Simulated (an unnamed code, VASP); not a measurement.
## Ni3Ge: VASP beside the unnamed code

```
Ni Ge
1.0
     3.49213    0.03304    0.01335
     0.03304    3.51891   -0.03450
     0.01335   -0.03450    3.51994
Ni Ge
3 1
Cartesian
  1.6627 0.0798 1.8093
  -0.0565 1.6099 1.7290
  1.6445 1.7769 -0.1390
  -0.0104 0.0971 -0.0175
```

Change from the starting cell: kmesh displaced: [2, 2, 2] Gamma-centred.

Alike in both runs: task single point; functional r2SCAN; k mesh 2 × 2 × 2; occupations gaussian, width 0.1 eV; no spin polarisation.

```csv
,VASP,unnamed code
version,VASP 6.6.1,unnamed code
potentials or method,"VASP PAW PBE potentials, release 64 (Ni, Ge_d), cutoff 520 eV","scalar-relativistic, plane waves, PAW"
valence electrons in the cell,44,68
```

The unnamed code gave:

```
gap on the k mesh at the Fermi level (eV)                     : none
pressure (GPa)                                                : 8.0
traceless stress, the component that is largest in VASP (GPa) : 4.38
rms of the force components (eV/Å)                            : 1.470
```

Problem. Estimate VASP's values.

Solution. gap on the k mesh at the Fermi level (eV): none; pressure (GPa): 8.3; traceless stress, the component that is largest in VASP (GPa): 4.29; rms of the force components (eV/Å): 1.444.

VASP's potentials were made for PBE, not for r2SCAN. Atom by atom the forces differ by 0.040 eV/Å (rms over components). A gap of «none» marks a metal or a gap that the smearing closes. The functional is the same, so the differences come from potentials, cutoffs and numerics. VASP's potentials hold 44 valence electrons a cell and the unnamed code's 68, so a difference there can come from the potentials and not from the codes.

The k mesh is coarse, so the values compare programs but aren't converged.

Cost of the runs:

|  | VASP | unnamed code |
| --- | --- | --- |
| wall time | not given | 3.4 s |
| run on | 1 core | 1 thread |
| processor | Intel Xeon Platinum 8259CL (Skylake/Cascade Lake) | Intel Xeon 6975P-C (Granite Rapids) |
| launch command | `mpirun -np 1 vasp_std > vasp.out` | `dft run input.yaml --threads 1 --pin off --max-ram 2560MiB --backend cpu --events-out ev --progress --plain --runs-dir out` |

Each time is that of a single run on a shared host, so it is rough. A run may also have computed things that aren't shown. The unnamed code was a development build. These times show the scale of the cost.
